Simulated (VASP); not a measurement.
Crystal: TiH.

```xyz
4
Lattice="2.9475 0.0000 0.0000 0.0000 2.9475 0.0000 0.0000 0.0000 4.5681" Properties=species:S:1:pos:R:3 pbc="T T T"
Ti    1.4737    0.0000    2.2841
Ti    0.0000    1.4737    0.0000
H     0.0000    0.0000    1.1420
H     0.0000    0.0000    3.4261
```

| Quantity | Value |
| --- | --- |
| Program | VASP 6.6.1 |
| Task | relaxation of volume and atoms at fixed shape |
| Functional | LDA |
| Potentials or basis | VASP PAW LDA potentials, release 64 (Ti_sv, H) |
| Cutoff | 500 eV |
| k mesh | 6 × 6 × 4 |
| Occupations | fermi-dirac, width 0.02 eV |
| Spin | no spin polarisation |

At the start: pressure -6.8 GPa; volume 9.92 Å³/atom.

**Question.** Where does the relaxation end?

**Answer.** Over 3 steps the energy falls by 11.0 meV/atom and the volume is 9.42 Å³/atom (-5.0 %); space group P4_2/mmc (No. 131, to 0.1 Å) before and after.

Step by step:
```tsv
step	energy change (eV)	largest force (eV/Å)	pressure (GPa)	volume (Å³)
1	0.0000	0.0000	-6.79	39.69
2	-0.0421	0.0000	1.50	37.32
3	-0.0438	0.0000	0.01	37.70
```

Final structure:
```
CELL_PARAMETERS angstrom
2.89738 0.00000 0.00000
0.00000 2.89738 0.00000
0.00000 0.00000 4.49048
ATOMIC_POSITIONS crystal
Ti 0.50000 0.00000 0.50000
Ti 0.00000 0.50000 0.00000
H 0.00000 0.00000 0.25000
H 0.00000 0.00000 0.75000
```

Timing: the LDA cell relaxation behind this (4 atoms in its input) took 45 s on one MPI rank of Intel Xeon 8481C. Command: `mpirun -np 1 vasp_std > vasp.out`. The host was shared with other jobs.
